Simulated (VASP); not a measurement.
Set up this calculation in VASP 6.6.1, as the native input.

* Task: single point
* Functional: PBEsol
* Potentials or basis: VASP PAW PBE potentials, release 64 (Se, Br, O)
* Cutoff: 600 eV
* k mesh: 2 × 2 × 2
* Occupations: gaussian, width 0.01 eV
* Spin: no spin polarisation
* Dipole correction: no
* Further INCAR settings: ALGO = Normal; EDIFF = 1e-06; NBANDS = 40

The structure of SeBr6O2 lies in POSCAR:

```
SeBr6O2
1.0
    0.0000000000      4.9030000000      4.9030000000
    4.9030000000      0.0000000000      4.9030000000
    4.9030000000      4.9030000000      0.0000000000
Se Br O
1 6 2
Direct
    0.0000000000      0.0000000000      0.0000000000
    0.2593400000      0.2593400000      0.7406600000
    0.7406600000      0.2593400000      0.7406600000
    0.2593400000      0.7406600000      0.7406600000
    0.7406600000      0.7406600000      0.2593400000
    0.2593400000      0.7406600000      0.2593400000
    0.7406600000      0.2593400000      0.2593400000
    0.2500000000      0.2500000000      0.2500000000
    0.7500000000      0.7500000000      0.7500000000
```

These files were run (other wordings do the same):

INCAR

```
PREC = Accurate ; ENCUT = 600
EDIFF = 1E-6 ; ISMEAR = 0
SIGMA = 0.01 ; LREAL = False
LASPH = True ; NELM = 120
ALGO = Normal ; ISIF = 2
LWAVE = False ; LCHARG = False
GGA = PS ; NBANDS = 40
GGA_COMPAT = False
```

KPOINTS

```
regular mesh
0
Gamma
  2 2 2
```

Potentials or basis: VASP PAW PBE potentials, release 64 (Se, Br, O).

Run with:

```console
$ cat potpaw_PBE.64/Se/POTCAR potpaw_PBE.64/Br/POTCAR potpaw_PBE.64/O/POTCAR > POTCAR
$ mpirun -np 1 vasp_std > vasp.out
```

It gave:

```yaml
Pressure: -2.1 GPa
Largest_force: 0.155 eV/Å
Band_gap_on_the_k_mesh: zero (bands 30 and 31 overlap by 0.11 eV)
```

Caveat: the k points lie up to 0.55 Å⁻¹ apart; the PAW data sets were made with another functional, which shifts forces and pressure a little.

It took 120 s on 1 thread of Intel(R) Xeon(R) Processor (Emerald Rapids), on a shared host, peak memory 0.41 GiB.
